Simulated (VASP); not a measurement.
# BiW: single point with PBE

The system is BiW.

```
CELL_PARAMETERS angstrom
3.43961 0.00000 0.00000
0.00000 3.43961 0.00000
0.00000 0.00000 3.43961
ATOMIC_POSITIONS crystal
Bi 0.50000 0.50000 0.50000
W 0.00000 0.00000 0.00000
```

The cell was generated, and may not be a known phase.

```
Program                : VASP 6.6.1
Task                   : single point
Functional             : PBE
Potentials or basis    : VASP PAW PBE potentials, release 64 (Bi_d, W_sv)
Cutoff                 : 520 eV
k mesh                 : 16 × 16 × 16
Occupations            : gaussian, width 0.1 eV
Spin                   : no spin polarisation
Dipole correction      : no
Further INCAR settings : ALGO = Fast; EDIFF = 1e-07; NBANDS = 22
```

```json
{
  "Pressure": "0.1 GPa",
  "Band gap on the k mesh": "zero (an odd number of electrons rules out a gap without spin polarisation)"
}
```

Levels at points of the mesh, in eV from the Fermi level:
```
           k point  band 10  band 11  band 12  band 13  band 14  band 15  band 16  band 17  band 18  band 19
(0.00, 0.00, 0.00)   -14.06    -2.57    -2.57     0.74     0.74     0.74     0.79     0.79     0.79     2.57
(0.50, 0.00, 0.00)   -11.89    -7.68    -2.28    -2.12    -2.12     0.72     1.90     5.96     6.74     7.03
(0.50, 0.50, 0.00)   -11.09    -4.48    -4.48    -2.97    -0.34    -0.34     1.41     2.06     2.87     3.77
(0.50, 0.50, 0.50)    -9.03    -5.49    -5.49    -5.49     2.17     2.17     2.42     2.42     2.42     3.65
```

Wall time 2.5 min on 1 thread of Intel(R) Xeon(R) Platinum 8259CL CPU @ 2.50GHz (Skylake/Cascade Lake), on a shared host, peak memory 0.26 GiB.

Caveat: spin-orbit coupling is left out, which moves the levels of the heavy elements.
